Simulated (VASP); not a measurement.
Here is a VASP 6.6.1 calculation.

Contents of POSCAR:

```
Bi
1.0
    3.1160175070     -2.8255956975      0.0978162284
    3.1160175070      2.8255956975      0.0978162284
   -1.0383422237      0.0000000000      2.9645204096
Bi
2
Direct
    0.7478648028      0.7478648028      0.8221228275
    0.2521351972      0.2521351972      0.1778771725
```

Contents of INCAR.step1:

```
PREC = Accurate
ENCUT = 520
ISMEAR = -1
SIGMA = 0.05
LREAL = False
LASPH = True
NELM = 60
NBANDS = 22
GGA = PE
ALGO = Normal
EDIFF = 1E-4
LWAVE = True
LCHARG = False
```

The input INCAR.step2:

```
PREC = Accurate
ENCUT = 520
EDIFF = 1E-6
ISMEAR = -1
SIGMA = 0.05
LREAL = False
LASPH = True
NELM = 60
ALGO = Normal
ISIF = 2
LWAVE = False
LCHARG = True
METAGGA = R2SCAN
LMIXTAU = True
LELF = True
LVHAR = True
NBANDS = 22
ISTART = 1
```

Contents of KPOINTS:

```
regular mesh
0
Gamma
  6 6 9
```

Potentials or basis: VASP PAW PBE potentials, release 64 (Bi_d).

Command:

```console
$ cat potpaw_PBE.64/Bi_d/POTCAR > POTCAR
$ cp INCAR.step1 INCAR
$ mpirun -np 1 vasp_std > vasp.out
$ cp INCAR.step2 INCAR
$ mpirun -np 1 vasp_std > vasp.out
```

Predict the pressure.

20.0 GPa.

Predict the band gap on the k mesh.

zero (bands 15 and 16 overlap by 5.99 eV).

Caveat: the cell stands under pressure; the PAW data sets were made with another functional, which shifts forces and pressure a little; spin-orbit coupling is left out, which moves the levels of the heavy elements.

The r2SCAN single point behind this (2 atoms in its input) needed 2.9 min on one MPI rank of AMD EPYC 9R45 (Zen 5). The host was shared, so the time is rough.
